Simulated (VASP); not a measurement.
# NbAl4F3 (P4mm) in VASP: relaxation of shape and atoms at fixed volume with PBE

Aim: the relaxation of shape and atoms at fixed volume of NbAl4F3 with PBE.

Everything below comes from runs of VASP 6.6.1. Logs are shortened: lines on timing, memory, paths and dates and some standing lists are left out, and cuts for length are marked.

### 1 The cell of the first run

It takes space group P4mm (No. 99, tetragonal). The conventional cell has a = 3.650 Å, b = 3.650 Å, c = 11.351 Å, α = 90.00°, β = 90.00°, γ = 90.00°. Al (site symmetry 4mm) has 5 F at 1.64 to 1.87 Å within 2.2 Å. Within 3.4 Å of Al (site symmetry 4mm) lie 4 Nb at 2.61 Å and 4 Al at 2.99 Å. Al (site symmetry 2mm) has 6 Al at 2.58 to 2.99 Å and 2 Nb at 2.68 Å within 3.4 Å. Within 3.4 Å of Nb (site symmetry 4mm) lie 8 Al at 2.61 to 2.68 Å. F (site symmetry 4mm) has 1 Al at 1.64 Å within 2.2 Å. F (site symmetry 2mm) has 2 Al at 1.87 Å and 4 F at 2.58 Å within 2.6 Å.

### 2 Relaxation of shape and atoms at fixed volume, PBE (18.90 Å³/atom)

INCAR reads:

```
PREC = Accurate ; ENCUT = 600
EDIFF = 1E-7 ; ISMEAR = 0
SIGMA = 0.1 ; LREAL = False
LASPH = True ; NELM = 60
ALGO = Normal ; ISIF = 4
LWAVE = False ; LCHARG = False
GGA = PE ; IBRION = 2
NSW = 50 ; EDIFFG = -0.01
```

KPOINTS reads:

```
regular mesh
0
Gamma
  8 8 4
```

POSCAR reads:

```
NbAl4F3
1.0
    3.6501628024      0.0000000000      0.0000000000
    0.0000000000      3.6501628024      0.0000000000
    0.0000000000      0.0000000000     11.3507722686
Al Nb F
4 1 3
Direct
    0.0000000000      0.0000000000      0.0373964510
    0.0000000000      0.0000000000      0.6903657009
    0.0000000000      0.5000000000      0.4818270805
    0.5000000000      0.0000000000      0.4818270805
    0.5000000000      0.5000000000      0.6545919094
    0.0000000000      0.0000000000      0.1821097497
    0.0000000000      0.5000000000      1.0009410140
    0.5000000000      0.0000000000      1.0009410140
```

Potentials or basis: VASP PAW PBE potentials, release 64 (Al, Nb_sv, F).

On the command line:

```
> cat potpaw_PBE.64/Al/POTCAR potpaw_PBE.64/Nb_sv/POTCAR potpaw_PBE.64/F/POTCAR > POTCAR
> mpirun -np 1 vasp_std > vasp.out
```

OUTCAR:

```text
PREC = Accurate
   ENCUT = 600
   EDIFF = 1E-7
   ISMEAR = 0
   LREAL = False
   LASPH = True
   NELM = 60
   ISIF = 4
   GGA = PE
   IBRION = 2
   NSW = 50
   EDIFFG = -0.01

 ion  position               nearest neighbor table
   1  0.000  0.000  0.037-   6 1.64   7 1.87   8 1.87   7 1.87   8 1.87
   2  0.000  0.000  0.690-   5 2.61   5 2.61   5 2.61   5 2.61   4 2.99   4 2.99   3 2.99   3 2.99

   3  0.000  0.500  0.482-   4 2.58   4 2.58   4 2.58   4 2.58   5 2.68   5 2.68   2 2.99   2 2.99

   4  0.500  0.000  0.482-   3 2.58   3 2.58   3 2.58   3 2.58   5 2.68   5 2.68   2 2.99   2 2.99

   5  0.500  0.500  0.655-   2 2.61   2 2.61   2 2.61   2 2.61   4 2.68   4 2.68   3 2.68   3 2.68

   6  0.000  0.000  0.182-   1 1.64
   7  0.000  0.500  0.001-   1 1.87   1 1.87
   8  0.500  0.000  0.001-   1 1.87   1 1.87

  LATTYP: Found a simple tetragonal cell.
 ALAT       =     3.6501628024
 C/A-ratio  =     3.1096619200

  Lattice vectors:

 A1 = (   3.6501628024,   0.0000000000,   0.0000000000)
 A2 = (   0.0000000000,   3.6501628024,   0.0000000000)
 A3 = (   0.0000000000,   0.0000000000,  11.3507722686)

Analysis of symmetry for initial positions (statically):
=====================================================================
 Subroutine PRICEL returns:
 Original cell was already a primitive cell.

 Routine SETGRP: Setting up the symmetry group for a
 simple tetragonal supercell.

 Subroutine GETGRP returns: Found  8 space group operations
 (whereof  8 operations were pure point group operations)
 out of a pool of 16 trial point group operations.

The static configuration has the point symmetry C_4v.

Analysis of symmetry for dynamics (positions and initial velocities):
=====================================================================
 Subroutine PRICEL returns:
 Original cell was already a primitive cell.

 Routine SETGRP: Setting up the symmetry group for a
 simple tetragonal supercell.

 Subroutine GETGRP returns: Found  8 space group operations
 (whereof  8 operations were pure point group operations)
 out of a pool of 16 trial point group operations.

The dynamic configuration has the point symmetry C_4v.

 Subroutine INISYM returns: Found  8 space group operations
 (whereof  8 operations are pure point group operations),
 and found     1 'primitive' translations

----------------------------------------------------------------------------------------

                                     Primitive cell

  volume of cell :     151.2342

  direct lattice vectors                    reciprocal lattice vectors
     3.650162802  0.000000000  0.000000000     0.273960383  0.000000000  0.000000000
     0.000000000  3.650162802  0.000000000     0.000000000  0.273960383  0.000000000
     0.000000000  0.000000000 11.350772269     0.000000000  0.000000000  0.088099732

  length of vectors
     3.650162802  3.650162802 11.350772269     0.273960383  0.273960383  0.088099732

  position of ions in fractional coordinates (direct lattice)
     0.000000000  0.000000000  0.037396451
     0.000000000  0.000000000  0.690365701
     0.000000000  0.500000000  0.481827080
     0.500000000  0.000000000  0.481827080
     0.500000000  0.500000000  0.654591909
     0.000000000  0.000000000  0.182109750
     0.000000000  0.500000000  0.000941014
     0.500000000  0.000000000  0.000941014

  ion indices of the primitive-cell ions
   primitive index   ion index
                 1           1
                 2           2
                 3           3
                 4           4
                 5           5
                 6           6
                 7           7
                 8           8

----------------------------------------------------------------------------------------

 KPOINTS: regular mesh

Automatic generation of k-mesh.
 Grid dimensions read from file:
 generate k-points for:    8    8    4

 Generating k-lattice:

  Cartesian coordinates                     Fractional coordinates (reciprocal lattice)
     0.034245048  0.000000000  0.000000000     0.125000000  0.000000000  0.000000000
     0.000000000  0.034245048  0.000000000     0.000000000  0.125000000  0.000000000
     0.000000000  0.000000000  0.022024933     0.000000000  0.000000000  0.250000000

  Length of vectors
     0.034245048  0.034245048  0.022024933

  Shift w.r.t. Gamma in fractional coordinates (k-lattice)
     0.000000000  0.000000000  0.000000000

 Subroutine IBZKPT returns following result:
 ===========================================

 Found     45 irreducible k-points:

 Following reciprocal coordinates:
            Coordinates               Weight
  0.000000  0.000000  0.000000      1.000000
  0.125000  0.000000  0.000000      4.000000
  0.250000  0.000000  0.000000      4.000000
  0.375000  0.000000  0.000000      4.000000
  0.500000  0.000000  0.000000      2.000000
  0.125000  0.125000  0.000000      4.000000
[... 16 lines left out ...]
  0.375000  0.125000  0.250000     16.000000
  0.500000  0.125000  0.250000      8.000000
 [... further k-points ...]
   k-points           NKPTS =     45   k-points in BZ     NKDIM =     45   number of bands    NBANDS=     28
   number of dos      NEDOS =    301   number of ions     NIONS =      8
   total plane-waves  NPLWV =  86400
   dimension x,y,z NGX =    30 NGY =   30 NGZ =   96
   dimension x,y,z NGXF=    60 NGYF=   60 NGZF=  192
   ions per type =               4   1   3
   NGX,Y,Z   is equivalent  to a cutoff of  13.66, 13.66, 14.06 a.u.
   NGXF,Y,Z  is equivalent  to a cutoff of  27.33, 27.33, 28.12 a.u.
 SYSTEM =  unknown system
   PREC   = accura    normal or accurate (medium, high low for compatibility)
   ISTART =      0    job   : 0-new  1-cont  2-samecut
   ICHARG =      2    charge: 1-file 2-atom 10-const
   ISPIN  =      1    spin polarized calculation?
   LNONCOLLINEAR =      F non collinear calculations
   LSORBIT =      F    spin-orbit coupling
   LASPH  =      T    aspherical Exc in radial PAW
   ENCUT  =  600.0 eV  44.10 Ry    6.64 a.u.   7.29  7.29 22.67*2*pi/ulx,y,z
   NELM   =     60;   NELMIN=  2; NELMDL= -5     # of ELM steps
   EDIFF  = 0.1E-06   stopping-criterion for ELM
   LREAL  =      F    real-space projection
   EDIFFG = -.1E-01   stopping-criterion for IOM
   NSW    =     50    number of steps for IOM
   IBRION =      2    ionic relax: 0-MD 1-quasi-New 2-CG
   NFREE  =      1    steps in history (QN), initial steepest desc. (CG)
   ISIF   =      4    stress and relaxation
   ISYM   =      2    0-nonsym 1-usesym 2-fastsym
   POTIM  = 0.5000    time-step for ionic-motion
   TEBEG  =    0.0;   TEEND  =   0.0 temperature during run
   PSTRESS=    0.0 pullay stress
   NELECT =      46.0000    total number of electrons
   NUPDOWN=      -1.0000    fix difference up-down
   EMIN   =  10.00;   EMAX   =-10.00  energy-range for DOS
   EFERMI =   0.00;   METHOD = LEGACY
   ISMEAR =     0;   SIGMA  =   0.10  broadening in eV -4-tet -1-fermi 0-gaus
   EFERMI_NEDOS =   21; number of points for ismear=-14 and -15
   IALGO  =     38    algorithm
   IMIX   =      4    mixing-type and parameters
     AMIX     =   0.40;   BMIX     =  1.00
     AMIX_MAG =   1.60;   BMIX_MAG =  1.00
  volume/ion in A,a.u.               =      18.90       127.57
  Fermi-wavevector in a.u.,A,eV,Ry     =   1.100975  2.080541 16.492249  1.212146
  Thomas-Fermi vector in A             =   2.237395
   LORBIT       =      0    0 simple, 1 ext, 2 COOP (PROOUT), +10 PAW based schemes
   GGA     = PE    functional components
   LHFCALC =     F    Hartree Fock is set to
   AEXX    =    0.0000 exact exchange contribution
   IVDW    =     0    specifies the selected vdW correction
   LEPSILON=     F    determine dielectric tensor
   LRPA    =     F    only Hartree local field effects (RPA)
 conjugate gradient relaxation of ions
 non-spin polarized calculation
 Gauss-broadening in eV      SIGMA  =   0.10
  energy-cutoff  :      600.00
  volume of cell :      151.23
 maximum number of plane-waves:      5084
 NGX is ok and might be reduce to    30

--------------------------------------- Ionic step        1  -------------------------------------------

 number of electron      45.9999970 magnetization

 Free energy of the ion-electron system (eV)
  ---------------------------------------------------
  ext. energy  EPLUGINS =         0.00000000
  ---------------------------------------------------
  free energy    TOTEN  =       -41.97377877 eV

  energy without entropy =      -41.96403198  energy(sigma->0) =      -41.96890538

------------------------ aborting loop because EDIFF is reached ----------------------------------------

  FORCE on cell =-STRESS in cart. coord.  units (eV):
  Direction    XX          YY          ZZ          XY          YZ          ZX
  --------------------------------------------------------------------------------------
  -------------------------------------------------------------------------------------
  Total        2.3583860      2.3583860      1.9349150      0.0000000      0.0000000      0.0000000
  in kB       24.9847836     24.9847836     20.4985245      0.0000000      0.0000000      0.0000000
  external PRESSURE =      23.4893639 kB  Pullay stress =       0.0000000 kB
[... 107 lines left out ...]
  FREE ENERGIE OF THE ION-ELECTRON SYSTEM (eV)
  ---------------------------------------------------
  free  energy   TOTEN  =       -41.9839246531 eV

  energy  without entropy=      -41.9738907137  energy(sigma->0) =      -41.97890768

[... ionic steps 4 to 9 ...]

--------------------------------------- Ionic step       10  -------------------------------------------

 number of electron      45.9999981 magnetization

------------------------ aborting loop because EDIFF is reached ----------------------------------------
[... 79 lines left out ...]
--------------------------------------- Ionic step       12  -------------------------------------------

 number of electron      45.9999981 magnetization

 Free energy of the ion-electron system (eV)
  ---------------------------------------------------
  ext. energy  EPLUGINS =         0.00000000
  ---------------------------------------------------
  free energy    TOTEN  =       -42.00666541 eV

  energy without entropy =      -41.99717922  energy(sigma->0) =      -42.00192232

 E-fermi :   4.0292     XC(G=0):  -8.6483

 val. band max:        3.9610891738   @ k =   0.3750   0.0000   0.0000
 cond. band min:       4.0419839431   @ k =   0.2500   0.0000   0.5000
 fundamental gap:      0.0808947693
 Fermi energy:         4.0292439726

 k-point     1 :       0.0000    0.0000    0.0000
  band No.  band energies     occupation
      1     -50.3811      2.00000
      2     -26.6488      2.00000
      3     -26.4345      2.00000
      4     -26.4345      2.00000
      5     -22.3439      2.00000
      6     -21.4021      2.00000
[... 733 lines left out ...]
     27       6.3345      0.00000
     28       6.8447      0.00000

 [... further k-points ...]

------------------------ aborting loop because EDIFF is reached ----------------------------------------

  FORCE on cell =-STRESS in cart. coord.  units (eV):
  Direction    XX          YY          ZZ          XY          YZ          ZX
  --------------------------------------------------------------------------------------
  -------------------------------------------------------------------------------------
  Total        0.1194946      0.1194946      0.1340731      0.0000000      0.0000000      0.0000000
  in kB        1.2659283      1.2659283      1.4203727      0.0000000      0.0000000      0.0000000
  external PRESSURE =       1.3174097 kB  Pullay stress =       0.0000000 kB
[... 23 lines left out ...]
  FREE ENERGIE OF THE ION-ELECTRON SYSTEM (eV)
  ---------------------------------------------------
  free  energy   TOTEN  =       -42.0066654136 eV

  energy  without entropy=      -41.9971792230  energy(sigma->0) =      -42.00192232

 reached required accuracy - stopping structural energy minimisation
```

It took 29 min on 1 thread of Intel Xeon Platinum 8488C (Sapphire Rapids), shared host; peak memory 0.44 GiB.

Results:

```yaml
Free_energy: -42.0067 eV
Energy_gained_by_relaxing: 4.1 meV/atom
Ionic_steps: 12
Pressure_after_relaxing: 0.1 GPa
Largest_force_after_relaxing: 0.006 eV/Å
Band_gap_on_the_k_mesh: zero (bands 23 and 24 overlap by 0.03 eV)
```

Forces in eV/Å, atoms in the order of the input:
```
Al   0.000  0.000 -0.006
Al   0.000  0.000 -0.001
Al   0.000  0.000 -0.002
Al   0.000  0.000 -0.002
Nb   0.000  0.000  0.005
F    0.000  0.000 -0.005
F    0.000  0.000  0.006
F    0.000  0.000  0.006
```

The path:
| step | energy change (eV) | largest force (eV/Å) | pressure (GPa) | volume (Å³) |
| --- | --- | --- | --- | --- |
| 1 | 0.0000 | 0.6549 | 2.35 | 151.23 |
| 2 | -0.0018 | 0.8906 | 1.24 | 151.23 |
| 3 | -0.0101 | 0.2665 | 1.76 | 151.23 |
| 4 | -0.0248 | 0.1172 | 1.10 | 151.23 |
| 5 | -0.0321 | 0.1002 | 0.17 | 151.23 |
| 6 | -0.0321 | 0.0915 | 0.22 | 151.23 |
| 7 | -0.0328 | 0.0658 | 0.11 | 151.23 |
| 8 | -0.0328 | 0.0576 | 0.12 | 151.23 |
| 9 | -0.0326 | 0.0884 | 0.16 | 151.23 |
| 10 | -0.0328 | 0.0256 | 0.13 | 151.23 |
| 11 | -0.0329 | 0.0177 | 0.13 | 151.23 |
| 12 | -0.0329 | 0.0065 | 0.13 | 151.23 |

Final structure:
```cif
data_structure
_symmetry_space_group_name_H-M 'P 1'
_symmetry_Int_Tables_number 1
_cell_length_a 3.6873
_cell_length_b 3.6873
_cell_length_c 11.1235
_cell_angle_alpha 90.000
_cell_angle_beta 90.000
_cell_angle_gamma 90.000
_cell_volume 151.23
loop_
_atom_site_label
_atom_site_type_symbol
_atom_site_fract_x
_atom_site_fract_y
_atom_site_fract_z
_atom_site_occupancy
Al1 Al 0.00000 0.00000 0.03605 1
Al2 Al 0.00000 0.00000 0.69246 1
Al3 Al 0.00000 0.50000 0.47928 1
Al4 Al 0.50000 0.00000 0.47928 1
Nb1 Nb 0.50000 0.50000 0.65738 1
F1 F 0.00000 0.00000 0.18594 1
F2 F 0.00000 0.50000 0.99980 1
F3 F 0.50000 0.00000 0.99980 1
```

Levels at points of the mesh, in eV from the Fermi level:
```
           k point  band 20  band 21  band 22  band 23  band 24  band 25  band 26  band 27
(0.00, 0.00, 0.00)    -1.83    -0.84    -0.84    -0.42     0.68     1.32     2.02     2.02
(0.50, 0.00, 0.00)    -3.21    -1.35    -1.12     0.04     0.62     1.71     2.28     2.41
(0.50, 0.50, 0.00)    -3.61    -2.08    -0.86    -0.86     0.69     0.69     1.83     1.83
(0.00, 0.00, 0.50)    -1.70    -0.84    -0.84    -0.54     0.68     1.26     2.02     2.02
(0.50, 0.00, 0.50)    -3.20    -1.35    -1.10     0.04     0.62     1.70     2.28     2.41
(0.50, 0.50, 0.50)    -3.61    -2.07    -0.86    -0.86     0.69     0.69     1.80     1.83
```

The gap in the log of VASP goes by the Fermi energy; the results here count the filled bands.